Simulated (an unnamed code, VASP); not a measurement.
One calculation of MgH2, two programs

```
Mg H
1.0
     4.42839    0.00000    0.00000
     0.00000    4.42839    0.00000
     0.00000    0.00000    2.97329
Mg H
2 4
Direct
  0.00000 0.00000 0.00000
  0.50000 0.50000 0.50000
  0.30433 0.30433 0.00000
  0.19567 0.80433 0.50000
  0.69567 0.69567 0.00000
  0.80433 0.19567 0.50000
```

Alike in both runs: functional LDA; k mesh 6 × 6 × 8; no spin polarisation.

The unnamed code relaxed the structure, and its values are those at the end. VASP's run is a single point on that final structure, the one shown.

```csv
,VASP,unnamed code
version,VASP 6.6.1,unnamed code
potentials or method,"VASP PAW LDA potentials, release 64 (Mg, H)","scalar-relativistic, plane waves, PAW"
plane-wave cutoff (eV),600,420
occupations,"gaussian, width 0.01 eV",fixed
valence electrons in the cell,8,24
```

```csv
,VASP,unnamed code,unnamed code less VASP
gap on the k mesh at the Fermi level (eV),3.51,3.51,0.000
least direct gap on the mesh (eV),4.37,4.37,-0.001
pressure (GPa),-0.4,0.0,+0.41
```

LDA's correlation is that of Perdew and Zunger in VASP and of Perdew and Wang (1992) in the unnamed code. VASP's potentials hold 8 valence electrons a cell and the unnamed code's 24, so a difference there can come from the potentials and not from the codes.

Run times:

|  | unnamed code | VASP |
| --- | --- | --- |
| wall time | 3 s | not given |
| run on | 2 threads | 1 core |
| processor | Arm Neoverse V1 | virtual AMD Turin |
| launch command | `dft run input.yaml --threads 2 --pin off --max-ram 5120MiB --backend cpu --events-out ev --progress --plain --runs-dir out` | `mpirun -np 1 vasp_std > vasp.out` |

Each run was timed once on a shared host, so it is rough. The unnamed code's time covers its whole relaxation, of 2 steps. The unnamed code was a development build.
